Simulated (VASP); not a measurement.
Al6SiAs8 (a cell with a defect): single point with PBE

System: Al6SiAs8 (a cell with a defect).

```
Al Si As
1.0
    -4.00239   -6.93235    0.00000
     6.00359   -3.46617    0.00000
     0.00000    0.00000    6.57780
Al Si As
6 1 8
Cartesian
  0.1461 -4.5561 0.1348
  4.2843 -4.7497 -0.1069
  2.0403 -1.2753 0.1425
  3.7802 -2.2109 3.3295
  2.1626 -8.1429 -0.0519
  -1.9326 -5.7719 3.3216
  2.0992 -5.8792 3.2880
  0.1083 -4.4959 2.6386
  2.1562 -5.8134 5.6957
  3.4862 -4.3724 2.1861
  0.1976 -2.4078 5.5037
  1.7051 -1.1417 2.5869
  4.1144 -2.3462 5.7851
  1.9805 -8.1413 2.4680
  -1.8148 -5.8604 5.8191
```

```yaml
Program: VASP 6.6.1
Task: single point
Functional: PBE
Potentials_or_basis: VASP PAW PBE potentials, release 64 (Al, Si, As)
Cutoff: 520 eV
k_mesh: 2 × 2 × 2
Occupations: gaussian, width 0.02 eV
Spin: collinear spin, zero start
Starting_moments: "[0.0, 0.0, 0.0, 0.0, 0.0, 0.0, 0.0, 0.0, 0.0, 0.0, 0.0, 0.0, 0.0, 0.0, 0.0] μB"
Dipole_correction: no
Charge: -1
Further_INCAR_settings: LREAL = Auto; ALGO = Normal; EDIFF = 1e-06; NBANDS = 48; NELECT = 63.0
```

```yaml
Largest_force: 1.178 eV/Å
Net_moment: 0.00 μB per cell
Valence_electrons_inside_the_program's_atomic_spheres: Al 0.76, 0.77, 0.78 (each value once); Si 1.58; As 2.77, 2.87, 2.85, 2.84, 2.83, 2.89, 2.88 (each value once)
```

Forces on the atoms (eV/Å):
```
Al   0.128 -0.080 -0.037
Al  -0.113  0.024 -0.031
Al  -0.006 -0.002 -0.003
Al   0.062  0.041 -0.035
Al  -0.028 -0.020  0.044
Al   0.143 -0.036  0.051
Si  -1.057  0.463 -0.240
As   0.310 -0.315  0.029
As  -0.085  0.080  0.052
As   0.528 -0.172  0.073
As   0.013  0.000  0.000
As   0.088 -0.109  0.026
As  -0.076 -0.031  0.037
As   0.123  0.119  0.018
As  -0.031  0.040  0.018
```

Levels at points of the mesh, in eV from the Fermi level:
Spin up:
```csv
k point,band 29,band 30,band 31,band 32,band 33,band 34,band 35,band 36
"(0.00, 0.00, 0.00)",-0.66,-0.20,0.15,0.35,0.97,1.57,2.03,2.19
"(0.50, 0.00, 0.00)",-0.98,-0.74,-0.36,-0.04,1.79,1.84,2.57,2.83
"(0.00, 0.50, 0.00)",-1.03,-0.45,-0.01,0.12,1.43,1.50,1.94,2.28
"(0.50, 0.50, 0.00)",-1.26,-0.77,-0.50,-0.01,2.02,2.46,2.50,2.77
"(0.00, 0.00, 0.50)",-0.69,-0.65,-0.13,0.00,1.19,1.76,1.98,2.14
"(0.50, 0.00, 0.50)",-1.30,-1.03,-0.44,-0.21,1.68,2.16,2.43,2.83
"(0.00, 0.50, 0.50)",-1.17,-0.80,-0.45,-0.26,0.91,1.42,1.67,1.77
"(0.50, 0.50, 0.50)",-1.35,-1.11,-0.78,-0.23,1.70,2.36,2.43,2.54
```
Spin down:
| k point | band 28 | band 29 | band 30 | band 31 | band 32 | band 33 | band 34 | band 35 | band 36 | band 37 |
| --- | --- | --- | --- | --- | --- | --- | --- | --- | --- | --- |
| (0.00, 0.00, 0.00) | -0.75 | -0.66 | -0.20 | 0.15 | 0.35 | 0.97 | 1.57 | 2.03 | 2.19 | 2.51 |
| (0.50, 0.00, 0.00) | -1.15 | -0.98 | -0.74 | -0.36 | -0.04 | 1.79 | 1.84 | 2.57 | 2.83 | 3.11 |
| (0.00, 0.50, 0.00) | -1.23 | -1.03 | -0.45 | -0.01 | 0.12 | 1.43 | 1.50 | 1.94 | 2.28 | 2.53 |
| (0.50, 0.50, 0.00) | -1.33 | -1.26 | -0.77 | -0.50 | -0.01 | 2.02 | 2.46 | 2.50 | 2.77 | 2.90 |
| (0.00, 0.00, 0.50) | -0.72 | -0.69 | -0.65 | -0.13 | 0.00 | 1.19 | 1.76 | 1.98 | 2.14 | 2.30 |
| (0.50, 0.00, 0.50) | -1.38 | -1.30 | -1.03 | -0.44 | -0.21 | 1.68 | 2.16 | 2.43 | 2.83 | 3.08 |
| (0.00, 0.50, 0.50) | -1.51 | -1.17 | -0.80 | -0.45 | -0.26 | 0.91 | 1.42 | 1.67 | 1.77 | 1.94 |
| (0.50, 0.50, 0.50) | -1.66 | -1.35 | -1.11 | -0.78 | -0.23 | 1.70 | 2.36 | 2.43 | 2.54 | 2.65 |

Run time: 8.8 min on 1 thread of AMD EPYC 7R43 64-Core Processor (Zen 3), on a shared host, peak memory 0.55 GiB.

Caveat: the k points lie up to 0.48 Å⁻¹ apart; the cell carries a net charge on a neutralising background, which shifts energy and pressure; the cell is charged against a uniform background, so pressure and absolute levels hang on convention; no moment was typed at the start, so none could form.
